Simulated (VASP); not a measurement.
# K2SnCl5 (P1) in VASP: single point with r2SCAN

Aim: the single point of K2SnCl5 with r2SCAN.

Program: VASP 6.6.1. These are calculated values, not measurements. Logs are shortened: lines on timing, memory, paths and dates and some standing lists are left out, and cuts for length are marked.

### Step 1. The cell of the first run

The typed cell holds 8 atoms: a = 6.826 Å, b = 6.888 Å, c = 6.756 Å, α = 59.68°, β = 60.38°, γ = 59.62°.

### Step 2. Single point, r2SCAN

POSCAR reads:

```
K2SnCl5
1.0
   -0.0010720000      4.7752030000      4.8770960000
    4.8554840000     -0.0089020000      4.8849250000
    4.8135790000      4.7411270000      0.0330030000
Sn K Cl
1 2 5
Direct
    0.0066160000      0.0070750000      0.9951610000
    0.2597490000      0.2249050000      0.2411790000
    0.7628860000      0.7518950000      0.7351180000
    0.7573240000      0.2248020000      0.2584710000
    0.2531600000      0.7372590000      0.2270870000
    0.2483490000      0.7546490000      0.7724620000
    0.7604150000      0.2431830000      0.7715120000
    0.7992160000      0.7424410000      0.2333880000
```

INCAR.step1 reads:

```
SYSTEM = K2SnCl5
ALGO = Normal ; EDIFF = 1E-5
ENCUT = 440 ; GGA = PE
GGA_COMPAT = .False. ; ISMEAR = -1
LASPH = .True. ; LCHARG = .False.
LREAL = .False. ; LWAVE = .True.
NBANDS = 44 ; NELM = 120
PREC = Accurate ; SIGMA = 0.0315
```

INCAR.step2 reads:

```
SYSTEM = K2SnCl5
ALGO = Normal ; EDIFF = 1E-6
ENCUT = 440 ; GGA_COMPAT = .False.
ISIF = 2 ; ISMEAR = -1
ISTART = 1 ; LASPH = .True.
LCHARG = .False. ; LMIXTAU = .True.
LREAL = .False. ; LWAVE = .False.
METAGGA = R2SCAN ; NBANDS = 44
NELM = 120 ; PREC = Accurate
SIGMA = 0.0315
```

KPOINTS reads:

```
Automatic mesh
0
Gamma
  3 3 3
  0.5 0.5 0
```

Potentials or basis: VASP PAW PBE potentials, release 64 (Sn_d, K_sv, Cl).

The run is started by

```
$ cat potpaw_PBE.64/Sn_d/POTCAR potpaw_PBE.64/K_sv/POTCAR potpaw_PBE.64/Cl/POTCAR > POTCAR
$ cp INCAR.step1 INCAR
$ mpirun -np 1 vasp_std > vasp.out
$ cp INCAR.step2 INCAR
$ mpirun -np 1 vasp_std > vasp.out
```

OUTCAR:

```text
SYSTEM = K2SnCl5
   EDIFF = 1E-6
   ENCUT = 440
   ISIF = 2
   ISMEAR = -1
   ISTART = 1
   LASPH = .True.
   LREAL = .False.
   METAGGA = R2SCAN
   NELM = 120
   PREC = Accurate

 ion  position               nearest neighbor table
   1  0.007  0.007  0.995-   7 2.24   5 2.29   6 2.30   8 2.30   4 2.33
   2  0.260  0.225  0.241-
   3  0.763  0.752  0.735-   4 3.22
   4  0.757  0.225  0.258-   1 2.33   3 3.22
   5  0.253  0.737  0.227-   1 2.29
   6  0.248  0.755  0.772-   1 2.30
   7  0.760  0.243  0.772-   1 2.24
   8  0.799  0.742  0.233-   1 2.30

  LATTYP: Found a triclinic cell.
 ALAT       =     6.8171737638
 B/A-ratio  =     1.4185228433
 C/A-ratio  =     1.0012340415
 COS(alpha) =     0.0002492740
 COS(beta)  =     0.4902536724
 COS(gamma) =     0.7155105725

  Lattice vectors:

 A1 = (  -4.8565560000,   4.7841050000,  -0.0078290000)
 A2 = (  -9.6701350000,   0.0429780000,  -0.0408320000)
 A3 = (  -0.0010720000,   4.7752030000,   4.8770960000)

Analysis of symmetry for initial positions (statically):
=====================================================================
 Subroutine PRICEL returns:
 Original cell was already a primitive cell.

 Routine SETGRP: Setting up the symmetry group for a
 triclinic supercell.

 Subroutine GETGRP returns: Found  1 space group operations
 (whereof  1 operations were pure point group operations)
 out of a pool of  2 trial point group operations.

The static configuration has the point symmetry C_1 .

Analysis of symmetry for dynamics (positions and initial velocities):
=====================================================================
 Subroutine PRICEL returns:
 Original cell was already a primitive cell.

 Routine SETGRP: Setting up the symmetry group for a
 triclinic supercell.

 Subroutine GETGRP returns: Found  1 space group operations
 (whereof  1 operations were pure point group operations)
 out of a pool of  2 trial point group operations.

The dynamic configuration has the point symmetry C_1 .

 Subroutine INISYM returns: Found  1 space group operations
 (whereof  1 operations are pure point group operations),
 and found     1 'primitive' translations

----------------------------------------------------------------------------------------

                                     Primitive cell

  volume of cell :     224.0256

  direct lattice vectors                    reciprocal lattice vectors
    -0.001072000  4.775203000  4.877096000    -0.103382565  0.104245784  0.102949459
     4.855484000 -0.008902000  4.884925000     0.102512092 -0.104793022  0.102626204
     4.813579000  4.741127000  0.033003000     0.104318086  0.105728522 -0.103496697

  length of vectors
     6.825586439  6.887546470  6.756472246     0.179314610  0.178948161  0.181031351

  position of ions in fractional coordinates (direct lattice)
     0.006616000  0.007075000  0.995161000
     0.259749000  0.224905000  0.241179000
     0.762886000  0.751895000  0.735118000
     0.757324000  0.224802000  0.258471000
     0.253160000  0.737259000  0.227087000
     0.248349000  0.754649000  0.772462000
     0.760415000  0.243183000  0.771512000
     0.799216000  0.742441000  0.233388000

  ion indices of the primitive-cell ions
   primitive index   ion index
                 1           1
                 2           2
                 3           3
                 4           4
                 5           5
                 6           6
                 7           7
                 8           8

----------------------------------------------------------------------------------------

 KPOINTS: Automatic mesh

Automatic generation of k-mesh.
 Grid dimensions read from file:
 generate k-points for:    3    3    3

 Generating k-lattice:

  Cartesian coordinates                     Fractional coordinates (reciprocal lattice)
    -0.034460855  0.034748595  0.034316486     0.333333333  0.000000000  0.000000000
     0.034170697 -0.034931007  0.034208735     0.000000000  0.333333333 -0.000000000
     0.034772695  0.035242841 -0.034498899     0.000000000 -0.000000000  0.333333333

  Length of vectors
     0.059771537  0.059649387  0.060343784

  Shift w.r.t. Gamma in fractional coordinates (k-lattice)
     0.500000000  0.500000000  0.000000000

 Subroutine IBZKPT returns following result:
 ===========================================

 Found     14 irreducible k-points:

 Following reciprocal coordinates:
            Coordinates               Weight
  0.166667  0.166667  0.000000      2.000000
  0.500000  0.166667  0.000000      2.000000
 -0.166667  0.166667 -0.000000      2.000000
  0.166667  0.500000  0.000000      2.000000
  0.500000  0.500000 -0.000000      1.000000
  0.166667  0.166667  0.333333      2.000000
  0.500000  0.166667  0.333333      2.000000
 -0.166667  0.166667  0.333333      2.000000
  0.166667  0.500000  0.333333      2.000000
  0.500000  0.500000  0.333333      2.000000
 -0.166667  0.500000  0.333333      2.000000
  0.166667 -0.166667  0.333333      2.000000
  0.500000 -0.166667  0.333333      2.000000
 -0.166667 -0.166667  0.333333      2.000000
   k-points           NKPTS =     14   k-points in BZ     NKDIM =     14   number of bands    NBANDS=     44
   number of dos      NEDOS =    301   number of ions     NIONS =      8
   total plane-waves  NPLWV = 110592
   dimension x,y,z NGX =    48 NGY =   48 NGZ =   48
   dimension x,y,z NGXF=    96 NGYF=   96 NGZF=   96
   ions per type =               1   2   5
   NGX,Y,Z   is equivalent  to a cutoff of  11.69, 11.59, 11.81 a.u.
   NGXF,Y,Z  is equivalent  to a cutoff of  23.38, 23.17, 23.62 a.u.
 SYSTEM =  K2SnCl5
   PREC   = accura    normal or accurate (medium, high low for compatibility)
   ISTART =      1    job   : 0-new  1-cont  2-samecut
   ICHARG =      0    charge: 1-file 2-atom 10-const
   ISPIN  =      1    spin polarized calculation?
   LNONCOLLINEAR =      F non collinear calculations
   LSORBIT =      F    spin-orbit coupling
   LASPH  =      T    aspherical Exc in radial PAW
   ENCUT  =  440.0 eV  32.34 Ry    5.69 a.u.  11.67 11.78 11.56*2*pi/ulx,y,z
   NELM   =    120;   NELMIN=  2; NELMDL=  0     # of ELM steps
   EDIFF  = 0.1E-05   stopping-criterion for ELM
   LREAL  =      F    real-space projection
   EDIFFG = 0.1E-04   stopping-criterion for IOM
   NSW    =      0    number of steps for IOM
   IBRION =     -1    ionic relax: 0-MD 1-quasi-New 2-CG
   NFREE  =      0    steps in history (QN), initial steepest desc. (CG)
   ISIF   =      2    stress and relaxation
   ISYM   =      2    0-nonsym 1-usesym 2-fastsym
   POTIM  = 0.5000    time-step for ionic-motion
   TEBEG  =    0.0;   TEEND  =   0.0 temperature during run
   PSTRESS=    0.0 pullay stress
   NELECT =      67.0000    total number of electrons
   NUPDOWN=      -1.0000    fix difference up-down
   EMIN   =  10.00;   EMAX   =-10.00  energy-range for DOS
   EFERMI =   0.00;   METHOD = LEGACY
   ISMEAR =    -1;   SIGMA  =   0.03  broadening in eV -4-tet -1-fermi 0-gaus
   EFERMI_NEDOS =   21; number of points for ismear=-14 and -15
   IALGO  =     38    algorithm
   IMIX   =      4    mixing-type and parameters
     AMIX     =   0.40;   BMIX     =  1.00
     AMIX_MAG =   1.60;   BMIX_MAG =  1.00
  volume/ion in A,a.u.               =      28.00       188.97
  Fermi-wavevector in a.u.,A,eV,Ry     =   1.094798  2.068868 16.307697  1.198582
  Thomas-Fermi vector in A             =   2.231109
   LORBIT       =      0    0 simple, 1 ext, 2 COOP (PROOUT), +10 PAW based schemes
   METAGGA = R2SCAN    functional components
   LHFCALC =     F    Hartree Fock is set to
   AEXX    =    0.0000 exact exchange contribution
   IVDW    =     0    specifies the selected vdW correction
   LEPSILON=     F    determine dielectric tensor
   LRPA    =     F    only Hartree local field effects (RPA)
 non-spin polarized calculation
  energy-cutoff  :      440.00
  volume of cell :      224.03
 maximum number of plane-waves:      4720
 NGX is ok and might be reduce to    48
   NGX = 23   NGY = 23   NGZ = 23

 number of electron      67.0000002 magnetization

 Free energy of the ion-electron system (eV)
  ---------------------------------------------------
  ext. energy  EPLUGINS =         0.00000000
  ---------------------------------------------------
  free energy    TOTEN  =       -77.77234190 eV

  energy without entropy =      -77.75621560  energy(sigma->0) =      -77.76427875

 E-fermi :   3.1448     XC(G=0):  -8.5335

 val. band max:        3.1447447803   @ k =   0.1667   0.5000   0.0000
 cond. band min:       3.1516075861   @ k =   0.5000   0.1667   0.0000
 fundamental gap:      0.0068628058
 Fermi energy:         3.1447665503

 k-point     1 :       0.1667    0.1667    0.0000
  band No.  band energies     occupation
      1     -29.4322      2.00000
      2     -29.3985      2.00000
      3     -20.6564      2.00000
      4     -20.4467      2.00000
      5     -20.1907      2.00000
      6     -20.1609      2.00000
[... 36 lines left out ...]
     43       8.7664      0.00000
     44       8.9704      0.00000

 k-point     2 :       0.5000    0.1667    0.0000
  band No.  band energies     occupation
      1     -29.4321      2.00000
      2     -29.3985      2.00000
      3     -20.6568      2.00000
      4     -20.4467      2.00000
      5     -20.1906      2.00000
      6     -20.1609      2.00000
[... 36 lines left out ...]
     43       9.2584      0.00000
     44       9.4300      0.00000

 k-point     3 :      -0.1667    0.1667   -0.0000
  band No.  band energies     occupation
      1     -29.4322      2.00000
      2     -29.3985      2.00000
      3     -20.6569      2.00000
      4     -20.4464      2.00000
      5     -20.1907      2.00000
      6     -20.1609      2.00000
[... 506 lines left out ...]
     43       9.3528      0.00000
     44       9.4933      0.00000

 k-point    14 :      -0.1667   -0.1667    0.3333
  band No.  band energies     occupation
      1     -29.4321      2.00000
      2     -29.3985      2.00000
      3     -20.6568      2.00000
      4     -20.4469      2.00000
      5     -20.1906      2.00000
      6     -20.1609      2.00000
[... 36 lines left out ...]
     43       9.1118      0.00000
     44       9.5949      0.00000

------------------------ aborting loop because EDIFF is reached ----------------------------------------

  FORCE on cell =-STRESS in cart. coord.  units (eV):
  Direction    XX          YY          ZZ          XY          YZ          ZX
  --------------------------------------------------------------------------------------
  -------------------------------------------------------------------------------------
  Total       14.5768628     18.0018764      4.7413887      0.4838053      0.3690010     -0.6515535
  in kB      104.2502135    128.7450859     33.9092703      3.4600589      2.6390062     -4.6597534
  external PRESSURE =      88.9681899 kB  Pullay stress =       0.0000000 kB

 VOLUME and BASIS-vectors are now :
 -----------------------------------------------------------------------------
  energy-cutoff  :      440.00
  volume of cell :      224.03
      direct lattice vectors                 reciprocal lattice vectors
    -0.001072000  4.775203000  4.877096000    -0.103382565  0.104245784  0.102949459
     4.855484000 -0.008902000  4.884925000     0.102512092 -0.104793022  0.102626204
     4.813579000  4.741127000  0.033003000     0.104318086  0.105728522 -0.103496697

 POSITION                                       TOTAL-FORCE (eV/Angst)
 -----------------------------------------------------------------------------------
      4.82463      4.74971      0.09967         0.355058      0.776635      2.238746
      2.25268      2.38181      2.37342         0.058397      0.047455      0.016403
      7.18854      7.12153      7.41788         0.022765      0.084939     -0.071777
      2.33488      4.83982      4.80021         2.611116      0.140500     -0.072855
      4.67258      2.27898      4.84364         0.299543      3.761980      0.313259
      7.38223      4.84154      4.92312        -3.472824     -0.486933      0.310643
      4.89369      7.28681      4.92201        -0.031710     -3.952898     -0.103898
      4.72749      4.91633      7.53232         0.157655     -0.371678     -2.630521
 -----------------------------------------------------------------------------------
    total drift:                                0.002140      0.001504     -0.000762

  FREE ENERGIE OF THE ION-ELECTRON SYSTEM (eV)
  ---------------------------------------------------
  free  energy   TOTEN  =       -77.7723418954 eV

  energy  without entropy=      -77.7562156007  energy(sigma->0) =      -77.76427875
```

Wall time 9 min (1 thread of Intel Xeon 8481C, shared host); peak memory 0.4 GiB.

Results:

```
Free energy            : -77.7723 eV
Pressure               : 8.9 GPa
Largest force          : 3.954 eV/Å
Band gap on the k mesh : zero (an odd number of electrons rules out a gap without spin polarisation)
```

Forces in eV/Å, atoms in the order of the input:
```
Sn   0.355  0.777  2.239
K    0.058  0.047  0.016
K    0.023  0.085 -0.072
Cl   2.611  0.141 -0.073
Cl   0.300  3.762  0.313
Cl  -3.473 -0.487  0.311
Cl  -0.032 -3.953 -0.104
Cl   0.158 -0.372 -2.631
```

Stress tensor (GPa, compression positive):
```
10.43  0.35 -0.47
 0.35 12.87  0.26
-0.47  0.26  3.39
```

Levels at points of the mesh, in eV from the Fermi level:
```tsv
k point	band 29	band 30	band 31	band 32	band 33	band 34	band 35	band 36	band 37	band 38
(0.50, 0.50, 0.00)	-4.20	-4.12	-4.05	-3.79	-3.25	-0.10	2.96	4.45	4.54	4.69
```

Caveat: the k points lie up to 0.38 Å⁻¹ apart, too coarse for converged energies and pressures of a metal; the PAW data sets were made with another functional, which shifts forces and pressure a little; spin-orbit coupling is left out, which moves the levels of the heavy elements; an odd number of electrons without spin polarisation forces a metal; a magnetic or distorted state may lie lower.
